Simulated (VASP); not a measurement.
# Fe (Fm-3m) in VASP: further runs

Fe is run at these levels: PBE; tasks: single point.

Everything below comes from runs of VASP 6.6.1. Logs are shortened: lines on timing, memory, paths and dates and some standing lists are left out, and cuts for length are marked.

**1. The cell of the first run**

It takes space group Fm-3m (No. 225, cubic). The conventional cell has a = 3.498 Å, b = 3.498 Å, c = 3.498 Å, α = 90.00°, β = 90.00°, γ = 90.00°. Fe (site symmetry m-3m) has 12 Fe at 2.47 Å within 3.3 Å.

**2. Single point, PBE, collinear spin, zero start**

The input, INCAR:

```
SYSTEM = Fe
PREC = Accurate ; ENCUT = 520
EDIFF = 1E-7 ; ISMEAR = 0
SIGMA = 0.1 ; LREAL = .False.
LASPH = .True. ; NELM = 150
ALGO = Normal ; ISIF = 2
LWAVE = .False. ; LCHARG = .False.
ISPIN = 2 ; MAGMOM = 0 0
LORBIT = 11 ; LMAXMIX = 4
GGA = PE ; NBANDS = 19
```

The input, KPOINTS:

```
regular mesh
0
Gamma
  12 12 12
  0 0 0
```

The input, POSCAR:

```
Fe
1.0
    3.4980000000      1.7490000000      1.7490000000
    1.7490000000      3.4980000000      1.7490000000
    1.7490000000      1.7490000000      3.4980000000
Fe
2
Direct
    0.0000000000      0.0000000000      0.0000000000
    0.5000000000      0.5000000000      0.5000000000
```

Potentials or basis: VASP PAW PBE potentials, release 64 (Fe).

Run with:

```bash
$ cat potpaw_PBE.64/Fe/POTCAR > POTCAR
$ mpirun -np 1 vasp_std > vasp.out
```

OUTCAR:

```text
SYSTEM = Fe
   PREC = Accurate
   ENCUT = 520
   EDIFF = 1E-7
   ISMEAR = 0
   LREAL = .False.
   LASPH = .True.
   NELM = 150
   ISIF = 2
   ISPIN = 2
   LORBIT = 11
   GGA = PE

 ion  position               nearest neighbor table
   1  0.000  0.000  0.000-   2 2.47   2 2.47   2 2.47   2 2.47   2 2.47   2 2.47
   2  0.500  0.500  0.500-   1 2.47   1 2.47   1 2.47   1 2.47   1 2.47   1 2.47

  LATTYP: Found a trigonal (rhomboedric) cell.
 ALAT       =     4.2841575601
 COS(alpha) =     0.8333333333

  Lattice vectors:

 A1 = (   3.4980000000,   1.7490000000,   1.7490000000)
 A2 = (   1.7490000000,   3.4980000000,   1.7490000000)
 A3 = (   1.7490000000,   1.7490000000,   3.4980000000)

Analysis of symmetry for initial positions (statically):
=====================================================================
 Subroutine PRICEL returns following result:

  LATTYP: Found a face centered cubic cell.
 ALAT       =     3.4980000000

  Lattice vectors:

 A1 = (   0.0000000000,  -1.7490000000,   1.7490000000)
 A2 = (  -1.7490000000,   0.0000000000,   1.7490000000)
 A3 = (  -1.7490000000,  -1.7490000000,   0.0000000000)

   2 primitive cells build up your supercell.

 Routine SETGRP: Setting up the symmetry group for a
 trigonal (rhombohedral) supercell.

 Subroutine GETGRP returns: Found 12 space group operations
 (whereof 12 operations were pure point group operations)
 out of a pool of 12 trial point group operations.

The static configuration has the point symmetry D_3d.

Analysis of symmetry for dynamics (positions and initial velocities):
=====================================================================
 Subroutine PRICEL returns following result:

  LATTYP: Found a face centered cubic cell.
 ALAT       =     3.4980000000

  Lattice vectors:

 A1 = (   0.0000000000,  -1.7490000000,   1.7490000000)
 A2 = (  -1.7490000000,   0.0000000000,   1.7490000000)
 A3 = (  -1.7490000000,  -1.7490000000,   0.0000000000)

   2 primitive cells build up your supercell.

 Routine SETGRP: Setting up the symmetry group for a
 trigonal (rhombohedral) supercell.

 Subroutine GETGRP returns: Found 12 space group operations
 (whereof 12 operations were pure point group operations)
 out of a pool of 12 trial point group operations.

The dynamic configuration has the point symmetry D_3d.

Analysis of structural, dynamic, and magnetic symmetry:
=====================================================================
 Subroutine PRICEL returns following result:

  LATTYP: Found a face centered cubic cell.
 ALAT       =     3.4980000000

  Lattice vectors:

 A1 = (   0.0000000000,  -1.7490000000,   1.7490000000)
 A2 = (  -1.7490000000,   0.0000000000,   1.7490000000)
 A3 = (  -1.7490000000,  -1.7490000000,   0.0000000000)

   2 primitive cells build up your supercell.

 Routine SETGRP: Setting up the symmetry group for a
 trigonal (rhombohedral) supercell.

 Subroutine GETGRP returns: Found 12 space group operations
 (whereof 12 operations were pure point group operations)
 out of a pool of 12 trial point group operations.

The overall configuration has the point symmetry D_3d.

 Subroutine INISYM returns: Found 12 space group operations
 (whereof 12 operations are pure point group operations),
 and found     2 'primitive' translations

----------------------------------------------------------------------------------------

                                     Primitive cell

  volume of cell :      10.7004

  direct lattice vectors                    reciprocal lattice vectors
     0.000000000 -1.749000000  1.749000000     0.285877644 -0.285877644  0.285877644
    -1.749000000  0.000000000  1.749000000    -0.285877644  0.285877644  0.285877644
    -1.749000000 -1.749000000  0.000000000    -0.285877644 -0.285877644 -0.285877644

  length of vectors
     2.473459521  2.473459521  2.473459521     0.495154605  0.495154605  0.495154605

  position of ions in fractional coordinates (direct lattice)
     0.000000000  0.000000000  0.000000000

  ion indices of the primitive-cell ions
   primitive index   ion index
                 1           1

----------------------------------------------------------------------------------------

 KPOINTS: regular mesh

Automatic generation of k-mesh.
 Grid dimensions read from file:
 generate k-points for:   12   12   12

 Generating k-lattice:

  Cartesian coordinates                     Fractional coordinates (reciprocal lattice)
     0.035734706 -0.011911569 -0.011911569     0.083333333 -0.000000000 -0.000000000
    -0.011911569  0.035734706 -0.011911569    -0.000000000  0.083333333 -0.000000000
    -0.011911569 -0.011911569  0.035734706    -0.000000000 -0.000000000  0.083333333

  Length of vectors
     0.039506203  0.039506203  0.039506203

  Shift w.r.t. Gamma in fractional coordinates (k-lattice)
     0.000000000  0.000000000  0.000000000

 Subroutine IBZKPT returns following result:
 ===========================================

 Found    189 irreducible k-points:

 Following reciprocal coordinates:
            Coordinates               Weight
  0.000000  0.000000  0.000000      1.000000
  0.083333 -0.000000 -0.000000      6.000000
  0.166667 -0.000000  0.000000      6.000000
  0.250000 -0.000000 -0.000000      6.000000
  0.333333 -0.000000 -0.000000      6.000000
  0.416667 -0.000000 -0.000000      6.000000
[... 16 lines left out ...]
  0.500000  0.166667 -0.000000     12.000000
 -0.416667  0.166667  0.000000     12.000000
 [... further k-points ...]
   k-points           NKPTS =    189   k-points in BZ     NKDIM =    189   number of bands    NBANDS=     19
   number of dos      NEDOS =    301   number of ions     NIONS =      2
   total plane-waves  NPLWV =  32768
   dimension x,y,z NGX =    32 NGY =   32 NGZ =   32
   dimension x,y,z NGXF=    64 NGYF=   64 NGZF=   64
   ions per type =               2
   NGX,Y,Z   is equivalent  to a cutoff of  12.42, 12.42, 12.42 a.u.
   NGXF,Y,Z  is equivalent  to a cutoff of  24.84, 24.84, 24.84 a.u.
 SYSTEM =  Fe
   PREC   = accura    normal or accurate (medium, high low for compatibility)
   ISTART =      0    job   : 0-new  1-cont  2-samecut
   ICHARG =      2    charge: 1-file 2-atom 10-const
   ISPIN  =      2    spin polarized calculation?
   LNONCOLLINEAR =      F non collinear calculations
[... 21 lines left out ...]
   IALGO  =     38    algorithm
   IMIX   =      4    mixing-type and parameters
     AMIX     =   0.40;   BMIX     =  1.00
     AMIX_MAG =   1.60;   BMIX_MAG =  1.00
  volume/ion in A,a.u.               =      10.70        72.21
  Fermi-wavevector in a.u.,A,eV,Ry     =   1.485839  2.807828 30.037811  2.207717
  Thomas-Fermi vector in A             =   2.599200
   LORBIT       =     11    0 simple, 1 ext, 2 COOP (PROOUT), +10 PAW based schemes
   GGA     = PE    functional components
   LHFCALC =     F    Hartree Fock is set to
   AEXX    =    0.0000 exact exchange contribution
   IVDW    =     0    specifies the selected vdW correction
   LEPSILON=     F    determine dielectric tensor
   LRPA    =     F    only Hartree local field effects (RPA)
 spin polarized calculation
 Gauss-broadening in eV      SIGMA  =   0.10
  energy-cutoff  :      520.00
  volume of cell :       21.40
 maximum number of plane-waves:       592
   NGX = 15   NGY = 15   NGZ = 15

 number of electron      16.0000000 magnetization       0.0000001

 number of electron      16.0000000 magnetization      -0.0000195

 Free energy of the ion-electron system (eV)
  ---------------------------------------------------
  ext. energy  EPLUGINS =         0.00000000
  ---------------------------------------------------
  free energy    TOTEN  =       -16.13186938 eV

  energy without entropy =      -16.11622868  energy(sigma->0) =      -16.12404903

 E-fermi :   6.3049     XC(G=0): -13.5090

 val. band max:        6.2967162238   @ k =   0.1667   0.0833   0.0833
 cond. band min:       6.3073218639   @ k =  -0.2500   0.2500   0.0833
 fundamental gap:      0.0106056401
 Fermi energy:         6.3048922063

 spin component 1

 k-point     1 :       0.0000    0.0000    0.0000
  band No.  band energies     occupation
      1      -2.2675      1.00000
      2       1.7183      1.00000
      3       4.6957      1.00000
      4       4.6957      1.00000
      5       4.7822      1.00000
      6       4.7822      1.00000
[... 11 lines left out ...]
     18      34.4477      0.00000
     19      34.4485      0.00000

 k-point     2 :       0.0833   -0.0000   -0.0000
  band No.  band energies     occupation
      1      -2.0064      1.00000
      2       1.8987      1.00000
      3       4.5172      1.00000
      4       4.6702      1.00000
      5       4.8259      1.00000
      6       4.8666      1.00000
[... 11 lines left out ...]
     18      32.2505      0.00000
     19      33.3521      0.00000

 k-point     3 :       0.1667   -0.0000    0.0000
  band No.  band energies     occupation
      1      -1.2543      1.00000
      2       2.3811      1.00000
      3       4.0424      1.00000
      4       4.3751      1.00000
      5       4.8959      1.00000
      6       5.0758      1.00000
[... 434 lines left out ...]
      1       2.5614      1.00000
      2       3.1652      1.00000
      3       3.2940      1.00000
      4       3.3885      1.00000
      5       4.1974      1.00000
      6       4.2694      1.00000
[... 11 lines left out ...]
     18      24.6372      0.00000
     19      33.6426      0.00000

 k-point    24 :      -0.4167    0.1667    0.0000
  band No.  band energies     occupation
      1       2.7601      1.00000
      2       2.9745      1.00000
      3       3.3314      1.00000
      4       3.5213      1.00000
      5       4.1902      1.00000
      6       4.3149      1.00000
[... 11 lines left out ...]
     18      24.5461      0.00000
     19      33.6427      0.00000

 [... further k-points ...]

 spin component 2

 k-point     1 :       0.0000    0.0000    0.0000
  band No.  band energies     occupation
      1      -2.2675      1.00000
      2       1.7183      1.00000
      3       4.6957      1.00000
      4       4.6957      1.00000
      5       4.7822      1.00000
      6       4.7822      1.00000
[... 11 lines left out ...]
     18      34.4478      0.00000
     19      34.4485      0.00000

 k-point     2 :       0.0833   -0.0000   -0.0000
  band No.  band energies     occupation
      1      -2.0064      1.00000
      2       1.8987      1.00000
      3       4.5172      1.00000
      4       4.6702      1.00000
      5       4.8259      1.00000
      6       4.8665      1.00000
[... 11 lines left out ...]
     18      32.2505      0.00000
     19      33.3521      0.00000

 k-point     3 :       0.1667   -0.0000    0.0000
  band No.  band energies     occupation
      1      -1.2543      1.00000
      2       2.3811      1.00000
      3       4.0423      1.00000
      4       4.3751      1.00000
      5       4.8959      1.00000
      6       5.0758      1.00000
[... 434 lines left out ...]
      1       2.5613      1.00000
      2       3.1652      1.00000
      3       3.2940      1.00000
      4       3.3885      1.00000
      5       4.1974      1.00000
      6       4.2693      1.00000
[... 11 lines left out ...]
     18      24.6372      0.00000
     19      33.6426      0.00000

 k-point    24 :      -0.4167    0.1667    0.0000
  band No.  band energies     occupation
      1       2.7601      1.00000
      2       2.9745      1.00000
      3       3.3314      1.00000
      4       3.5213      1.00000
      5       4.1902      1.00000
      6       4.3149      1.00000
[... 11 lines left out ...]
     18      24.5461      0.00000
     19      33.6435      0.00000

 [... further k-points ...]
[... 5 lines left out ...]
  --------------------------------------------------------------------------------------
  -------------------------------------------------------------------------------------
  Total       -1.5340008     -1.5340008     -1.5340008      0.0073820      0.0073820      0.0073820
  in kB     -114.8435867   -114.8435867   -114.8435867      0.5526534      0.5526534      0.5526534
  external PRESSURE =    -114.8435867 kB  Pullay stress =       0.0000000 kB

 VOLUME and BASIS-vectors are now :
 -----------------------------------------------------------------------------
  energy-cutoff  :      520.00
  volume of cell :       21.40
      direct lattice vectors                 reciprocal lattice vectors
     3.498000000  1.749000000  1.749000000     0.428816467 -0.142938822 -0.142938822
     1.749000000  3.498000000  1.749000000    -0.142938822  0.428816467 -0.142938822
     1.749000000  1.749000000  3.498000000    -0.142938822 -0.142938822  0.428816467

 POSITION                                       TOTAL-FORCE (eV/Angst)
 -----------------------------------------------------------------------------------
      0.00000      0.00000      0.00000         0.000000     -0.000000     -0.000000
      3.49800      3.49800      3.49800        -0.000000      0.000000      0.000000
 -----------------------------------------------------------------------------------
    total drift:                               -0.000000      0.000000     -0.000000

  FREE ENERGIE OF THE ION-ELECTRON SYSTEM (eV)
  ---------------------------------------------------
  free  energy   TOTEN  =       -16.1318693839 eV

  energy  without entropy=      -16.1162286764  energy(sigma->0) =      -16.12404903

 total charge

# of ion       s       p       d       tot
------------------------------------------
    1        0.514   0.586   6.290   7.390
    2        0.514   0.586   6.290   7.390
--------------------------------------------------
tot          1.028   1.171  12.580  14.779

 magnetization (x)

# of ion       s       p       d       tot
------------------------------------------
    1        0.000   0.000  -0.000  -0.000
    2        0.000   0.000  -0.000  -0.000
--------------------------------------------------
tot          0.000   0.000  -0.000  -0.000
```

Run time: 2.5 min. Hardware: 1 thread of Intel Xeon Platinum 8375C at 2.90GHz (Ice Lake), shared host; peak memory 0.28 GiB.

Results:

```yaml
Free_energy: -16.1319 eV
Pressure: -11.5 GPa
Band_gap_on_the_k_mesh: zero (filled and empty bands overlap)
Net_moment: 0.00 μB per cell
Valence_electrons_inside_the_program's_atomic_spheres: Fe 7.39
```

Levels at points of the mesh, in eV from the Fermi level:
Spin up:
```csv
k point,band 5,band 6,band 7,band 8,band 9,band 10,band 11,band 12
"(0.00, 0.00, 0.00)",-1.52,-1.52,-1.52,-0.07,-0.07,0.21,0.93,0.93
"(0.50, 0.00, 0.00)",-1.54,-1.54,-0.44,-0.44,1.00,1.00,3.75,3.75
"(0.50, 0.50, 0.00)",-1.61,0.21,0.90,0.93,0.93,1.19,1.19,3.15
"(0.50, 0.50, 0.50)",-1.27,-1.27,-1.27,-1.27,0.05,0.05,0.05,0.05
```
Spin down:
| k point | band 5 | band 6 | band 7 | band 8 | band 9 | band 10 | band 11 | band 12 |
| --- | --- | --- | --- | --- | --- | --- | --- | --- |
| (0.00, 0.00, 0.00) | -1.52 | -1.52 | -1.52 | -0.07 | -0.07 | 0.21 | 0.93 | 0.93 |
| (0.50, 0.00, 0.00) | -1.54 | -1.54 | -0.44 | -0.44 | 1.00 | 1.00 | 3.75 | 3.75 |
| (0.50, 0.50, 0.00) | -1.61 | 0.21 | 0.90 | 0.93 | 0.93 | 1.19 | 1.19 | 3.15 |
| (0.50, 0.50, 0.50) | -1.27 | -1.27 | -1.27 | -1.27 | 0.05 | 0.05 | 0.05 | 0.05 |

**3. Single point, PBE, collinear spin**

The input, INCAR:

```
SYSTEM = Fe
PREC = Accurate
ENCUT = 520
EDIFF = 1E-6
ISMEAR = 0
SIGMA = 0.1
LREAL = .FALSE.
LASPH = .TRUE.
NELM = 150
ALGO = Normal
ISIF = 2
LWAVE = .FALSE.
LCHARG = .FALSE.
ISPIN = 2
MAGMOM = 0 4
LORBIT = 11
LMAXMIX = 4
GGA = PE
NBANDS = 19
```

The input, KPOINTS:

```
regular mesh
0
G
  12 12 12
  0 0 0
```

POSCAR is that of step 2.

Potentials or basis: VASP PAW PBE potentials, release 64 (Fe).

Run with:

```bash
$ cat potpaw_PBE.64/Fe/POTCAR > POTCAR
$ mpirun -np 1 vasp_std > vasp.out
```

Wall time 4.4 min (1 thread of Intel Xeon Platinum 8375C at 2.90GHz (Ice Lake), shared host); peak memory 0.28 GiB.

The run converged, but its numbers aren't listed here, since they failed a check.

Caveat: the result breaks the symmetry of the cell; the moment fell far below its start of 4 μB, so a state of higher moment may lie lower in energy.

**4. Single point, PBE**

The input, INCAR:

```
SYSTEM = Fe
PREC = Accurate
ENCUT = 600
EDIFF = 1E-6
ISMEAR = 0
SIGMA = 0.1
LREAL = .False.
LASPH = .True.
NELM = 120
ALGO = Normal
ISIF = 2
LWAVE = .False.
LCHARG = .False.
GGA = PE
NBANDS = 15
GGA_COMPAT = .False.
```

The input, KPOINTS:

```
regular mesh
0
Gamma
  12 12 12
  0 0 0
```

POSCAR is that of step 3.

Run with:

```bash
$ cat potpaw_PBE.64/Fe/POTCAR > POTCAR
$ mpirun -np 1 vasp_std > vasp.out
```

Wall time 58 s (1 thread of Intel Xeon 6975P-C (Granite Rapids), shared host); peak memory 0.24 GiB.

It converged, with:

```
Free energy            : -16.1310 eV
Pressure               : -11.6 GPa
Band gap on the k mesh : zero (band 8 reaches 7.23 eV, above the bottom of band 9 at 5.65 eV)
```

Levels at points of the mesh, in eV from the Fermi level:
```csv
k point,band 5,band 6,band 7,band 8,band 9,band 10,band 11,band 12
"(0.00, 0.00, 0.00)",-1.52,-1.52,-1.52,-0.07,-0.07,0.21,0.93,0.93
"(0.50, 0.00, 0.00)",-1.54,-1.54,-0.44,-0.44,1.00,1.00,3.75,3.75
"(0.50, 0.50, 0.00)",-1.61,0.21,0.90,0.93,0.93,1.19,1.19,3.15
"(0.50, 0.50, 0.50)",-1.27,-1.27,-1.27,-1.27,0.05,0.05,0.05,0.05
```

Caveat: the run has no spin polarisation.

**5. Single point, PBE, collinear spin, ferromagnetic start**

The input, INCAR:

```
SYSTEM = Fe
PREC = Accurate
ENCUT = 600
EDIFF = 1E-6
ISMEAR = 0
SIGMA = 0.1
LREAL = .FALSE.
LASPH = .TRUE.
NELM = 200
ALGO = Normal
ISIF = 2
LWAVE = .FALSE.
LCHARG = .FALSE.
ISPIN = 2
MAGMOM = 0.8 0.8
LORBIT = 11
LMAXMIX = 4
GGA = PE
NBANDS = 19
GGA_COMPAT = .FALSE.
```

The input, KPOINTS:

```
Automatic mesh
0
G
  12 12 12
  0 0 0
```

POSCAR is that of step 4.

Run with:

```bash
$ cat potpaw_PBE.64/Fe/POTCAR > POTCAR
$ mpirun -np 1 vasp_std > vasp.out
```

Wall time 4.4 min (1 thread of Intel Xeon 6975P-C (Granite Rapids), shared host); peak memory 0.34 GiB.

It converged, with:

- Free energy: -16.1310 eV
- Pressure: -11.6 GPa
- Band gap on the k mesh: zero (filled and empty bands overlap)
- Net moment: 0.00 μB per cell
- Valence electrons inside the program's atomic spheres: Fe 7.39

Stress tensor (GPa, compression positive):
```
-11.64   0.06   0.06
  0.06 -11.64   0.06
  0.06   0.06 -11.64
```

Levels at points of the mesh, in eV from the Fermi level:
Spin up:
```csv
k point,band 6,band 7,band 8,band 9,band 10,band 11
"(0.00, 0.00, 0.00)",-1.52,-1.52,-0.07,-0.07,0.21,0.93
"(0.50, 0.00, 0.00)",-1.54,-0.44,-0.44,1.00,1.00,3.75
"(0.50, 0.50, 0.00)",0.21,0.90,0.93,0.93,1.18,1.19
"(0.50, 0.50, 0.50)",-1.27,-1.27,-1.27,0.05,0.05,0.05
```
Spin down:
```csv
k point,band 5,band 6,band 7,band 8,band 9,band 10,band 11,band 12
"(0.00, 0.00, 0.00)",-1.52,-1.52,-1.52,-0.07,-0.07,0.21,0.93,0.93
"(0.50, 0.00, 0.00)",-1.54,-1.54,-0.44,-0.44,1.00,1.00,3.75,3.75
"(0.50, 0.50, 0.00)",-1.61,0.21,0.90,0.93,0.93,1.19,1.19,3.15
"(0.50, 0.50, 0.50)",-1.27,-1.27,-1.27,-1.27,0.05,0.05,0.05,0.05
```

**6. The runs side by side**

| spin | cutoff (eV) | gap on the mesh (eV) | pressure (GPa) | moment (μB) |
| --- | --- | --- | --- | --- |
| collinear, zero start | 520 | none | -11.5 | 0.00 |
| off | 600 | none | -11.6 | - |
| collinear, ferromagnetic start | 600 | none | -11.6 | 0.00 |

Alike in all rows: task single point; level PBE; potentials or basis VASP PAW PBE potentials, release 64 (Fe); cell as given; k mesh 12 × 12 × 12; smearing gaussian 0.1 eV.

Every run on the cell as given and a fine mesh finds a metal.

Total energies depend on the potentials used, so only differences within one code and one set of settings carry meaning.
